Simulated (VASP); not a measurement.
# HfN (Fm-3m) in VASP: single point with PBEsol

Aim: the single point of HfN with PBEsol.

All numbers are computed with VASP 6.6.1; they aren't measurements. Logs are shortened: lines on timing, memory, paths and dates and some standing lists are left out, and cuts for length are marked.

### 1 The cell of the first run

The structure is cubic, space group Fm-3m (No. 225). Conventional cell: a = 4.549 Å, b = 4.549 Å, c = 4.549 Å, α = 90.00°, β = 90.00°, γ = 90.00°. Within 3.0 Å of Hf (site symmetry m-3m) lie 6 N at 2.27 Å. Within 3.0 Å of N (site symmetry m-3m) lie 6 Hf at 2.27 Å.

### 2 Single point, PBEsol

INCAR

```
ALGO = Normal
EDIFF = 1E-6
ENCUT = 600
GGA = PS
GGA_COMPAT = False
ISIF = 2
ISMEAR = 0
LASPH = True
LCHARG = False
LREAL = False
LWAVE = False
NBANDS = 14
NELM = 120
PREC = Accurate
SIGMA = 0.05
```

KPOINTS

```
k-points
0
Gamma
  12 12 12
```

POSCAR

```
HfN
1.0
    0.0000000000      2.2747092226      2.2747092226
    2.2747092226      0.0000000000      2.2747092226
    2.2747092226      2.2747092226      0.0000000000
Hf N
1 1
Direct
    0.5000000000      0.5000000000      0.5000000000
    0.0000000000      0.0000000000      0.0000000000
```

Potentials or basis: VASP PAW PBE potentials, release 64 (Hf_pv, N).

Started as:

```sh
$ cat potpaw_PBE.64/Hf_pv/POTCAR potpaw_PBE.64/N/POTCAR > POTCAR
$ mpirun -np 1 vasp_std > vasp.out
```

OUTCAR:

```text
EDIFF = 1E-6
   ENCUT = 600
   GGA = PS
   ISIF = 2
   ISMEAR = 0
   LASPH = True
   LREAL = False
   NELM = 120
   PREC = Accurate

 ion  position               nearest neighbor table
   1  0.500  0.500  0.500-   2 2.27   2 2.27   2 2.27   2 2.27   2 2.27   2 2.27
   2  0.000  0.000  0.000-   1 2.27   1 2.27   1 2.27   1 2.27   1 2.27   1 2.27

  LATTYP: Found a face centered cubic cell.
 ALAT       =     4.5494184452

  Lattice vectors:

 A1 = (   0.0000000000,   2.2747092226,   2.2747092226)
 A2 = (   2.2747092226,   0.0000000000,   2.2747092226)
 A3 = (   2.2747092226,   2.2747092226,   0.0000000000)

Analysis of symmetry for initial positions (statically):
=====================================================================
 Subroutine PRICEL returns:
 Original cell was already a primitive cell.

 Routine SETGRP: Setting up the symmetry group for a
 face centered cubic supercell.

 Subroutine GETGRP returns: Found 48 space group operations
 (whereof 48 operations were pure point group operations)
 out of a pool of 48 trial point group operations.

The static configuration has the point symmetry O_h .

Analysis of symmetry for dynamics (positions and initial velocities):
=====================================================================
 Subroutine PRICEL returns:
 Original cell was already a primitive cell.

 Routine SETGRP: Setting up the symmetry group for a
 face centered cubic supercell.

 Subroutine GETGRP returns: Found 48 space group operations
 (whereof 48 operations were pure point group operations)
 out of a pool of 48 trial point group operations.

The dynamic configuration has the point symmetry O_h .

 Subroutine INISYM returns: Found 48 space group operations
 (whereof 48 operations are pure point group operations),
 and found     1 'primitive' translations

----------------------------------------------------------------------------------------

                                     Primitive cell

  volume of cell :      23.5401

  direct lattice vectors                    reciprocal lattice vectors
     0.000000000  2.274709223  2.274709223    -0.219808314  0.219808314  0.219808314
     2.274709223  0.000000000  2.274709223     0.219808314 -0.219808314  0.219808314
     2.274709223  2.274709223  0.000000000     0.219808314  0.219808314 -0.219808314

  length of vectors
     3.216924633  3.216924633  3.216924633     0.380719168  0.380719168  0.380719168

  position of ions in fractional coordinates (direct lattice)
     0.500000000  0.500000000  0.500000000
     0.000000000  0.000000000  0.000000000

  ion indices of the primitive-cell ions
   primitive index   ion index
                 1           1
                 2           2

----------------------------------------------------------------------------------------

 KPOINTS: k-points

Automatic generation of k-mesh.
 Grid dimensions read from file:
 generate k-points for:   12   12   12

 Generating k-lattice:

  Cartesian coordinates                     Fractional coordinates (reciprocal lattice)
    -0.018317360  0.018317360  0.018317360     0.083333333  0.000000000  0.000000000
     0.018317360 -0.018317360  0.018317360     0.000000000  0.083333333  0.000000000
     0.018317360  0.018317360 -0.018317360     0.000000000  0.000000000  0.083333333

  Length of vectors
     0.031726597  0.031726597  0.031726597

  Shift w.r.t. Gamma in fractional coordinates (k-lattice)
     0.000000000  0.000000000  0.000000000

 Subroutine IBZKPT returns following result:
 ===========================================

 Found     72 irreducible k-points:

 Following reciprocal coordinates:
            Coordinates               Weight
  0.000000  0.000000  0.000000      1.000000
  0.083333  0.000000  0.000000      8.000000
  0.166667  0.000000  0.000000      8.000000
  0.250000  0.000000  0.000000      8.000000
  0.333333  0.000000  0.000000      8.000000
  0.416667  0.000000  0.000000      8.000000
[... 16 lines left out ...]
  0.500000  0.166667  0.000000     24.000000
 -0.416667  0.166667  0.000000     24.000000
 [... further k-points ...]
   k-points           NKPTS =     72   k-points in BZ     NKDIM =     72   number of bands    NBANDS=     14
   number of dos      NEDOS =    301   number of ions     NIONS =      2
   total plane-waves  NPLWV =  21952
   dimension x,y,z NGX =    28 NGY =   28 NGZ =   28
   dimension x,y,z NGXF=    56 NGYF=   56 NGZF=   56
   ions per type =               1   1
   NGX,Y,Z   is equivalent  to a cutoff of  14.47, 14.47, 14.47 a.u.
   NGXF,Y,Z  is equivalent  to a cutoff of  28.94, 28.94, 28.94 a.u.
 SYSTEM =  unknown system
   PREC   = accura    normal or accurate (medium, high low for compatibility)
   ISTART =      0    job   : 0-new  1-cont  2-samecut
   ICHARG =      2    charge: 1-file 2-atom 10-const
   ISPIN  =      1    spin polarized calculation?
   LNONCOLLINEAR =      F non collinear calculations
   LSORBIT =      F    spin-orbit coupling
   LASPH  =      T    aspherical Exc in radial PAW
   ENCUT  =  600.0 eV  44.10 Ry    6.64 a.u.   6.42  6.42  6.42*2*pi/ulx,y,z
   NELM   =    120;   NELMIN=  2; NELMDL= -5     # of ELM steps
   EDIFF  = 0.1E-05   stopping-criterion for ELM
   LREAL  =      F    real-space projection
   EDIFFG = 0.1E-04   stopping-criterion for IOM
   NSW    =      0    number of steps for IOM
   IBRION =     -1    ionic relax: 0-MD 1-quasi-New 2-CG
   NFREE  =      0    steps in history (QN), initial steepest desc. (CG)
   ISIF   =      2    stress and relaxation
   ISYM   =      2    0-nonsym 1-usesym 2-fastsym
   POTIM  = 0.5000    time-step for ionic-motion
   TEBEG  =    0.0;   TEEND  =   0.0 temperature during run
   PSTRESS=    0.0 pullay stress
   NELECT =      15.0000    total number of electrons
   NUPDOWN=      -1.0000    fix difference up-down
   EMIN   =  10.00;   EMAX   =-10.00  energy-range for DOS
   EFERMI =   0.00;   METHOD = LEGACY
   ISMEAR =     0;   SIGMA  =   0.05  broadening in eV -4-tet -1-fermi 0-gaus
   EFERMI_NEDOS =   21; number of points for ismear=-14 and -15
   IALGO  =     38    algorithm
   IMIX   =      4    mixing-type and parameters
     AMIX     =   0.40;   BMIX     =  1.00
     AMIX_MAG =   1.60;   BMIX_MAG =  1.00
  volume/ion in A,a.u.               =      11.77        79.43
  Fermi-wavevector in a.u.,A,eV,Ry     =   1.408757  2.662164 27.002065  1.984596
  Thomas-Fermi vector in A             =   2.530882
   LORBIT       =      0    0 simple, 1 ext, 2 COOP (PROOUT), +10 PAW based schemes
   GGA     = PS    functional components
   LHFCALC =     F    Hartree Fock is set to
   AEXX    =    0.0000 exact exchange contribution
   IVDW    =     0    specifies the selected vdW correction
   LEPSILON=     F    determine dielectric tensor
   LRPA    =     F    only Hartree local field effects (RPA)
 non-spin polarized calculation
 Gauss-broadening in eV      SIGMA  =   0.05
  energy-cutoff  :      600.00
  volume of cell :       23.54
 maximum number of plane-waves:       817
 NGX is ok and might be reduce to    28

 number of electron      15.0000000 magnetization

 Free energy of the ion-electron system (eV)
  ---------------------------------------------------
  ext. energy  EPLUGINS =         0.00000000
  ---------------------------------------------------
  free energy    TOTEN  =       -22.97353623 eV

  energy without entropy =      -22.97343450  energy(sigma->0) =      -22.97348537

 E-fermi :   8.0252     XC(G=0): -12.7855

 val. band max:        7.9599351318   @ k =  -0.0833   0.0833   0.0000
 cond. band min:       8.0993098112   @ k =   0.1667   0.0000   0.0000
 fundamental gap:      0.1393746794
 Fermi energy:         8.0251892530

 k-point     1 :       0.0000    0.0000    0.0000
  band No.  band energies     occupation
      1     -23.1231      2.00000
      2     -23.1231      2.00000
      3     -23.1231      2.00000
      4      -9.3053      2.00000
      5       5.0489      2.00000
      6       5.0489      2.00000
      7       5.0489      2.00000
      8       7.6571      2.00000
      9       7.6571      2.00000
     10       7.6571      2.00000
     11       9.6267      0.00000
     12       9.9101      0.00000
     13       9.9101      0.00000
     14      17.5042      0.00000

 k-point     2 :       0.0833    0.0000    0.0000
  band No.  band energies     occupation
      1     -23.1889      2.00000
      2     -23.1287      2.00000
      3     -23.1287      2.00000
      4      -9.1509      2.00000
      5       4.3685      2.00000
      6       4.6580      2.00000
      7       4.6580      2.00000
      8       7.8283      2.00000
      9       7.8855      1.99992
     10       7.8855      1.99992
     11      10.1369      0.00000
     12      10.4268      0.00000
     13      10.4268      0.00000
     14      18.0317      0.00000

 k-point     3 :       0.1667    0.0000    0.0000
  band No.  band energies     occupation
      1     -23.3640      2.00000
      2     -23.1439      2.00000
      3     -23.1439      2.00000
      4      -8.7203      2.00000
      5       3.0308      2.00000
      6       3.8653      2.00000
      7       3.8653      2.00000
      8       8.0993      0.03604
      9       8.4650      0.00000
     10       8.4650      0.00000
     11      11.2869      0.00000
     12      11.6690      0.00000
     13      11.6690      0.00000
     14      19.3982      0.00000
[... 324 lines left out ...]
 k-point    23 :       0.5000    0.1667    0.0000
  band No.  band energies     occupation
      1     -23.9157      2.00000
      2     -23.3337      2.00000
      3     -23.2582      2.00000
      4      -7.0784      2.00000
      5       0.0912      2.00000
      6       2.1716      2.00000
      7       2.4424      2.00000
      8       8.8406      0.00000
      9      11.5527      0.00000
     10      11.9759      0.00000
     11      13.9573      0.00000
     12      15.3250      0.00000
     13      16.7519      0.00000
     14      18.4300      0.00000

 k-point    24 :      -0.4167    0.1667    0.0000
  band No.  band energies     occupation
      1     -23.9254      2.00000
      2     -23.3634      2.00000
      3     -23.2371      2.00000
      4      -6.9763      2.00000
      5      -0.0758      2.00000
      6       2.1930      2.00000
      7       2.2527      2.00000
      8      10.0492      0.00000
      9      10.7512      0.00000
     10      11.4179      0.00000
     11      14.0399      0.00000
     12      16.3687      0.00000
     13      16.4368      0.00000
     14      18.6840      0.00000

 [... further k-points ...]

------------------------ aborting loop because EDIFF is reached ----------------------------------------

  FORCE on cell =-STRESS in cart. coord.  units (eV):
  Direction    XX          YY          ZZ          XY          YZ          ZX
  --------------------------------------------------------------------------------------
  -------------------------------------------------------------------------------------
  Total       -1.5810879     -1.5810879     -1.5810879      0.0000000      0.0000000      0.0000000
  in kB     -107.6115642   -107.6115642   -107.6115642      0.0000000      0.0000000      0.0000000
  external PRESSURE =    -107.6115642 kB  Pullay stress =       0.0000000 kB

 VOLUME and BASIS-vectors are now :
 -----------------------------------------------------------------------------
  energy-cutoff  :      600.00
  volume of cell :       23.54
      direct lattice vectors                 reciprocal lattice vectors
     0.000000000  2.274709223  2.274709223    -0.219808314  0.219808314  0.219808314
     2.274709223  0.000000000  2.274709223     0.219808314 -0.219808314  0.219808314
     2.274709223  2.274709223  0.000000000     0.219808314  0.219808314 -0.219808314

 POSITION                                       TOTAL-FORCE (eV/Angst)
 -----------------------------------------------------------------------------------
      2.27471      2.27471      2.27471         0.000000      0.000000      0.000000
      0.00000      0.00000      0.00000         0.000000     -0.000000     -0.000000
 -----------------------------------------------------------------------------------
    total drift:                                0.000000      0.000000      0.000000

  FREE ENERGIE OF THE ION-ELECTRON SYSTEM (eV)
  ---------------------------------------------------
  free  energy   TOTEN  =       -22.9735362296 eV

  energy  without entropy=      -22.9734345009  energy(sigma->0) =      -22.97348537
```

It took 24 s on 1 thread of Intel Xeon 8481C, shared host; peak memory 0.18 GiB.

What came out:

| Item | Value |
| --- | --- |
| Free energy | -22.9735 eV |
| Pressure | -10.8 GPa |
| Band gap on the k mesh | zero (an odd number of electrons rules out a gap without spin polarisation) |

Levels at points of the mesh, in eV from the Fermi level:
```csv
k point,band 5,band 6,band 7,band 8,band 9,band 10,band 11,band 12
"(0.00, 0.00, 0.00)",-2.98,-2.98,-2.98,-0.37,-0.37,-0.37,1.60,1.88
"(0.50, 0.00, 0.00)",-8.80,-6.08,-6.08,3.19,3.60,3.60,4.29,8.61
"(0.50, 0.50, 0.00)",-5.40,-3.76,-3.66,-3.66,3.97,5.36,5.38,5.38
```

Caveat: the cell stands under tension; the PAW data sets were made with another functional, which shifts forces and pressure a little; spin-orbit coupling is left out, which moves the levels of the heavy elements; an odd number of electrons without spin polarisation forces a metal; a magnetic or distorted state may lie lower.

The gap in the log of VASP goes by the Fermi energy; the results here count the filled bands.